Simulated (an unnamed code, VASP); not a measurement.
# LaFeGe: VASP beside the unnamed code

```
La Ge Fe
1.0
     4.17461    0.00000    0.00000
    -2.08731    3.61532    0.00000
     0.00000    0.00000    4.22786
La Ge Fe
1 1 1
Direct
  0.00000 0.00000 0.00000
  0.66667 0.33333 0.50000
  0.33333 0.66667 0.50000
```

Alike in both runs: task single point; functional PBE; k mesh 7 × 7 × 6; occupations fermi-dirac, width 0.05 eV; collinear spin.

|  | VASP | unnamed code |
| --- | --- | --- |
| version | VASP 6.6.1 | unnamed code |
| potentials or method | VASP PAW PBE potentials, release 64 (La, Ge_d, Fe) | unnamed-code PAW |
| plane-wave cutoff (eV) | 520 | 420 |
| valence electrons in the cell | 33 | 41 |

```tsv
	VASP	unnamed code	unnamed code less VASP
gap on the k mesh at the Fermi level (eV)	none	none	-
pressure (GPa)	2.5	2.6	+0.05
traceless stress, the component that is largest in VASP (GPa)	-0.51	-0.43	+0.078
net moment per atom (μB)	0.62	0.62	+0.002
size of the moment on the site where the two differ most (μB)	1.95	1.91	-0.046
```

Site moments also hang on the region over which each program counts them. A gap of «none» marks a metal or a gap that the smearing closes. VASP's potentials hold 33 valence electrons a cell and the unnamed code's 41, so a difference there can come from the potentials and not from the codes.

Neither program's run includes spin-orbit coupling.

How long it took:

- unnamed code: 11 s of wall time on 2 threads of an Arm Neoverse V1, started by `dft run input.yaml --threads 2 --pin off --max-ram 5120MiB --backend cpu --events-out ev --progress --plain --runs-dir out`.

Each run was timed once on a host shared with other jobs, which can slow it. A run may also have computed things that aren't shown. The unnamed code was a development build. These times show the scale of the cost.
